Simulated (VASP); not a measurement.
# WSeS in VASP: further runs, part 3 of 3

VASP 6.6.1. Earlier steps stand in the parts before.

## 4. Single point, PBE+D3(BJ)

This run uses another cell than the first one.

INCAR reads:

```
SYSTEM = WSeS
ALGO = Normal ; DIPOL = 0.5 0.5 0.500
EDIFF = 1E-6 ; ENCUT = 400
GGA = PE ; GGA_COMPAT = .False.
IDIPOL = 3 ; ISIF = 2
ISMEAR = 0 ; IVDW = 12
LASPH = .True. ; LCHARG = .True.
LDIPOL = .True. ; LELF = .True.
LREAL = .False. ; LVACPOTAV = .True.
LVHAR = .True. ; LWAVE = .False.
NBANDS = 20 ; NELM = 120
NELMDL = -8 ; PREC = Accurate
SIGMA = 0.02
```

KPOINTS reads:

```
k-points
0
Gamma
  12 12 1
  0 0 0
```

POSCAR reads:

```
WSeS
1.0
    3.2220000000      0.0000000000      0.0000000000
   -1.6110000000      2.7903338510      0.0000000000
    0.0000000000      0.0000000000     32.0000000000
W S Se
1 1 1
Direct
    0.0000000000      0.0000000000      0.5018326433
    0.3333333333      0.6666666667      0.5500367988
    0.3333333333      0.6666666667      0.4481305488
```

Potentials or basis: VASP PAW PBE potentials, release 64 (W_sv, S, Se).

Run with:

```
> cat potpaw_PBE.64/W_sv/POTCAR potpaw_PBE.64/S/POTCAR potpaw_PBE.64/Se/POTCAR > POTCAR
> mpirun -np 1 vasp_std > vasp.out
```

OUTCAR:

```text
SYSTEM = WSeS
   EDIFF = 1E-6
   ENCUT = 400
   GGA = PE
   ISIF = 2
   ISMEAR = 0
   IVDW = 12
   LASPH = .True.
   LREAL = .False.
   NELM = 120
   NELMDL = -8
   PREC = Accurate
 IVDW          = 12

 ion  position               nearest neighbor table
   1  0.000  0.000  0.502-   2 2.42   2 2.42   2 2.42   3 2.53   3 2.53   3 2.53
   2  0.333  0.667  0.550-   1 2.42   1 2.42   1 2.42
   3  0.333  0.667  0.448-   1 2.53   1 2.53   1 2.53

  LATTYP: Found a hexagonal cell.
 ALAT       =     3.2220000000
 C/A-ratio  =     9.9317194289

  Lattice vectors:

 A1 = (   3.2220000000,   0.0000000000,   0.0000000000)
 A2 = (  -1.6110000000,   2.7903338510,   0.0000000000)
 A3 = (   0.0000000000,   0.0000000000,  32.0000000000)

Analysis of symmetry for initial positions (statically):
=====================================================================
 Subroutine PRICEL returns:
 Original cell was already a primitive cell.

 Routine SETGRP: Setting up the symmetry group for a
 hexagonal supercell.

 Subroutine GETGRP returns: Found  6 space group operations
 (whereof  6 operations were pure point group operations)
 out of a pool of 24 trial point group operations.

The static configuration has the point symmetry C_3v.

Analysis of symmetry for dynamics (positions and initial velocities):
=====================================================================
 Subroutine PRICEL returns:
 Original cell was already a primitive cell.

 Routine SETGRP: Setting up the symmetry group for a
 hexagonal supercell.

 Subroutine GETGRP returns: Found  6 space group operations
 (whereof  6 operations were pure point group operations)
 out of a pool of 24 trial point group operations.

The dynamic configuration has the point symmetry C_3v.

 Subroutine INISYM returns: Found  6 space group operations
 (whereof  6 operations are pure point group operations),
 and found     1 'primitive' translations

----------------------------------------------------------------------------------------

                                     Primitive cell

  volume of cell :     287.6946

  direct lattice vectors                    reciprocal lattice vectors
     3.222000000  0.000000000  0.000000000     0.310366232  0.179190028  0.000000000
    -1.611000000  2.790333851  0.000000000     0.000000000  0.358380055  0.000000000
     0.000000000  0.000000000 32.000000000     0.000000000  0.000000000  0.031250000

  length of vectors
     3.222000000  3.222000000 32.000000000     0.358380055  0.358380055  0.031250000

  position of ions in fractional coordinates (direct lattice)
     0.000000000  0.000000000  0.501832643
     0.333333333  0.666666667  0.550036799
     0.333333333  0.666666667  0.448130549

  ion indices of the primitive-cell ions
   primitive index   ion index
                 1           1
                 2           2
                 3           3

----------------------------------------------------------------------------------------

 KPOINTS: k-points

Automatic generation of k-mesh.
 Grid dimensions read from file:
 generate k-points for:   12   12    1

 Generating k-lattice:

  Cartesian coordinates                     Fractional coordinates (reciprocal lattice)
     0.025863853  0.014932502  0.000000000     0.083333333  0.000000000  0.000000000
     0.000000000  0.029865005  0.000000000     0.000000000  0.083333333  0.000000000
     0.000000000  0.000000000  0.031250000     0.000000000  0.000000000  1.000000000

  Length of vectors
     0.029865005  0.029865005  0.031250000

  Shift w.r.t. Gamma in fractional coordinates (k-lattice)
     0.000000000  0.000000000  0.000000000

 Subroutine IBZKPT returns following result:
 ===========================================

 Found     19 irreducible k-points:

 Following reciprocal coordinates:
            Coordinates               Weight
  0.000000  0.000000  0.000000      1.000000
  0.083333  0.000000  0.000000      6.000000
  0.166667  0.000000  0.000000      6.000000
  0.250000  0.000000  0.000000      6.000000
  0.333333  0.000000  0.000000      6.000000
  0.416667 -0.000000  0.000000      6.000000
[... 11 lines left out ...]
  0.333333  0.250000  0.000000     12.000000
  0.333333  0.333333  0.000000      2.000000
   k-points           NKPTS =     19   k-points in BZ     NKDIM =     19   number of bands    NBANDS=     20
   number of dos      NEDOS =    301   number of ions     NIONS =      3
   total plane-waves  NPLWV = 120960
   dimension x,y,z NGX =    24 NGY =   24 NGZ =  210
   dimension x,y,z NGXF=    48 NGYF=   48 NGZF=  420
   ions per type =               1   1   1
   NGX,Y,Z   is equivalent  to a cutoff of  12.38, 12.38, 10.91 a.u.
   NGXF,Y,Z  is equivalent  to a cutoff of  24.77, 24.77, 21.82 a.u.
 SYSTEM =  WSeS
   PREC   = accura    normal or accurate (medium, high low for compatibility)
   ISTART =      0    job   : 0-new  1-cont  2-samecut
   ICHARG =      2    charge: 1-file 2-atom 10-const
   ISPIN  =      1    spin polarized calculation?
   LNONCOLLINEAR =      F non collinear calculations
   LSORBIT =      F    spin-orbit coupling
   LASPH  =      T    aspherical Exc in radial PAW
   ENCUT  =  400.0 eV  29.40 Ry    5.42 a.u.   5.25  5.25 52.18*2*pi/ulx,y,z
   NELM   =    120;   NELMIN=  2; NELMDL= -8     # of ELM steps
   EDIFF  = 0.1E-05   stopping-criterion for ELM
   LREAL  =      F    real-space projection
   EDIFFG = 0.1E-04   stopping-criterion for IOM
   NSW    =      0    number of steps for IOM
   IBRION =     -1    ionic relax: 0-MD 1-quasi-New 2-CG
   NFREE  =      0    steps in history (QN), initial steepest desc. (CG)
   ISIF   =      2    stress and relaxation
   ISYM   =      2    0-nonsym 1-usesym 2-fastsym
   POTIM  = 0.5000    time-step for ionic-motion
   TEBEG  =    0.0;   TEEND  =   0.0 temperature during run
   PSTRESS=    0.0 pullay stress
   NELECT =      26.0000    total number of electrons
   NUPDOWN=      -1.0000    fix difference up-down
   EMIN   =  10.00;   EMAX   =-10.00  energy-range for DOS
   EFERMI =   0.00;   METHOD = LEGACY
   ISMEAR =     0;   SIGMA  =   0.02  broadening in eV -4-tet -1-fermi 0-gaus
   EFERMI_NEDOS =   21; number of points for ismear=-14 and -15
   IALGO  =     38    algorithm
   IMIX   =      4    mixing-type and parameters
     AMIX     =   0.40;   BMIX     =  1.00
     AMIX_MAG =   1.60;   BMIX_MAG =  1.00
  volume/ion in A,a.u.               =      95.90       647.15
  Fermi-wavevector in a.u.,A,eV,Ry     =   0.734664  1.388314  7.343487  0.539731
  Thomas-Fermi vector in A             =   1.827672
   LORBIT       =      0    0 simple, 1 ext, 2 COOP (PROOUT), +10 PAW based schemes
   GGA     = PE    functional components
   LHFCALC =     F    Hartree Fock is set to
   AEXX    =    0.0000 exact exchange contribution
   IVDW    =    12    specifies the selected vdW correction
   LEPSILON=     F    determine dielectric tensor
   LRPA    =     F    only Hartree local field effects (RPA)
 non-spin polarized calculation
 Gauss-broadening in eV      SIGMA  =   0.02
  energy-cutoff  :      400.00
  volume of cell :      287.69
 maximum number of plane-waves:      5261
 NGX is ok and might be reduce to    24
   NGX = 11   NGY = 11   NGZ =105

 number of electron      26.0000006 magnetization

 dipolmoment           0.000000      0.000000      0.035172 electrons x Angstroem

 Free energy of the ion-electron system (eV)
  ---------------------------------------------------
  ext. energy  EPLUGINS =         0.00000000
  ---------------------------------------------------
  free energy    TOTEN  =       -22.60775060 eV

  energy without entropy =      -22.60775060  energy(sigma->0) =      -22.60775060

 E-fermi :  -2.8201     XC(G=0):  -2.5018

 val. band max:       -3.0555349678   @ k =   0.3333   0.3333   0.0000
 cond. band min:      -1.2619711584   @ k =   0.1667   0.1667   0.0000
 fundamental gap:      1.7935638094
 Fermi energy:        -2.8200959667

 k-point     1 :       0.0000    0.0000    0.0000
  band No.  band energies     occupation
      1     -77.0507      2.00000
      2     -41.3000      2.00000
      3     -41.1441      2.00000
      4     -41.1441      2.00000
      5     -17.8926      2.00000
      6     -16.3924      2.00000
[... 12 lines left out ...]
     19       2.0509      0.00000
[... 398 lines left out ...]
      4     -41.2388      2.00000
      5     -15.4564      2.00000
      6     -15.3063      2.00000
[... 12 lines left out ...]
     19       3.7955      0.00000
     20       6.0510      0.00000

------------------------ aborting loop because EDIFF is reached ----------------------------------------

 Edisp (eV)   -0.97104

 E8    (eV) :    -0.4496

  FORCE on cell =-STRESS in cart. coord.  units (eV):
  Direction    XX          YY          ZZ          XY          YZ          ZX
  --------------------------------------------------------------------------------------
  -------------------------------------------------------------------------------------
  Total       0.01835     0.01835     0.04863    -0.00000    -0.00000     0.00000
  in kB       0.10219     0.10219     0.27080    -0.00000    -0.00000     0.00000
  external pressure =        0.16 kB  Pullay stress =        0.00 kB

 VOLUME and BASIS-vectors are now :
 -----------------------------------------------------------------------------
  energy-cutoff  :      400.00
  volume of cell :      287.69
      direct lattice vectors                 reciprocal lattice vectors
     3.222000000  0.000000000  0.000000000     0.310366232  0.179190028  0.000000000
    -1.611000000  2.790333851  0.000000000     0.000000000  0.358380055  0.000000000
     0.000000000  0.000000000 32.000000000     0.000000000  0.000000000  0.031250000

 POSITION                                       TOTAL-FORCE (eV/Angst)
 -----------------------------------------------------------------------------------
      0.00000      0.00000     16.05864         0.000000      0.000000      0.036563
     -0.00000      1.86022     17.60118        -0.000000      0.000000      0.003622
     -0.00000      1.86022     14.34018         0.000000      0.000000     -0.040185
 -----------------------------------------------------------------------------------
    total drift:                                0.000000     -0.000000      0.000032

  FREE ENERGIE OF THE ION-ELECTRON SYSTEM (eV)
  ---------------------------------------------------
  free  energy   TOTEN  =       -23.5787913447 eV

  energy  without entropy=      -23.5787913447  energy(sigma->0) =      -23.57879134

 vacuum level on the upper side and lower side of the slab         2.677         1.969
```

Run time: 2.1 min. Hardware: 1 thread of Intel Xeon (Emerald Rapids), shared host; peak memory 0.38 GiB.

What came out:

```
Free energy                : -23.5788 eV
Largest force              : 0.040 eV/Å
Band gap on the k mesh     : 1.79 eV (least direct gap 1.81 eV)
Dispersion energy per atom : -0.324 eV
```

Forces in eV/Å, atoms in the order of the input:
```
W    0.000  0.000  0.037
S    0.000  0.000  0.004
Se   0.000  0.000 -0.040
```

Caveat: spin-orbit coupling is left out, which moves the levels of the heavy elements.

## 5. Single point, PBE+D3(BJ)

This run uses another cell than the first one.

INCAR reads:

```
PREC     = Accurate       # precision mode
ENCUT    = 400            # plane-wave cutoff, eV
EDIFF    = 1E-6           # SCF threshold, eV
ISMEAR   = 0              # smearing method
SIGMA    = 0.02           # smearing width, eV
LREAL    = F              # projectors in reciprocal space
LASPH    = T              # aspherical terms in the spheres
NELM     = 120            # most SCF steps
ALGO     = Normal         # electronic algorithm
ISIF     = 2              # what is computed and relaxed
LWAVE    = F              # write WAVECAR
LCHARG   = F              # write CHGCAR
LDIPOL   = T            
IDIPOL   = 3            
DIPOL    = 0.5 0.5 0.500
GGA      = PE             # functional
IVDW     = 12             # dispersion correction
NBANDS   = 20             # bands
GGA_COMPAT= F            
NELMDL   = -8
```

KPOINTS reads:

```
regular mesh
0
Gamma
  12 12 1
```

POSCAR is that of step 4.

Run with:

```
> cat potpaw_PBE.64/W_sv/POTCAR potpaw_PBE.64/S/POTCAR potpaw_PBE.64/Se/POTCAR > POTCAR
> mpirun -np 1 vasp_std > vasp.out
```

It took 4.3 min on 1 thread of Intel Xeon (Emerald Rapids), shared host; peak memory 0.38 GiB.

Results (log left out):

| Property | Result |
| --- | --- |
| Free energy | -23.5788 eV |
| Largest force | 0.040 eV/Å |
| Band gap on the k mesh | 1.79 eV (least direct gap 1.81 eV) |
| Dispersion energy per atom | -0.324 eV |

Forces in eV/Å, atoms in the order of the input:
```
W    0.000  0.000  0.037
S    0.000  0.000  0.004
Se   0.000  0.000 -0.040
```

Levels at points of the mesh, in eV from the valence-band top:
```tsv
k point	band 11	band 12	band 13	band 14	band 15	band 16
(0.00, 0.00, 0.00)	-1.21	-1.21	-0.16	2.97	2.97	3.22
(0.50, 0.00, 0.00)	-2.20	-0.96	-0.94	2.74	3.03	3.87
```

Caveat: spin-orbit coupling is left out, which moves the levels of the heavy elements.

## 6. Summary

| cell | gap on the mesh (eV) | largest force (eV/Å) |
| --- | --- | --- |
| a = 3.350, b = 3.350, c = 32.000 Å, angles 90.0, 90.0, 120.0°, 3 atoms, atomic positions A | 1.47 | 1.19 |
| a = 3.264, b = 3.264, c = 32.000 Å, angles 90.0, 90.0, 120.0°, 3 atoms, atomic positions B | 1.56 | 0.30 |
| a = 3.222, b = 3.222, c = 32.000 Å, angles 90.0, 90.0, 120.0°, 3 atoms, atomic positions C | 1.79 | 0.04 |

Alike in all rows: task single point; level PBE+D3(BJ); potentials or basis VASP PAW PBE potentials, release 64 (W_sv, S, Se); no spin polarisation; k mesh 12 × 12 × 1; cutoff (eV) 400; smearing gaussian 0.02 eV.

Caveats: spin-orbit coupling is left out, which moves the levels of the heavy elements.

Total energies depend on the potentials used, so only differences within one code and one set of settings carry meaning.
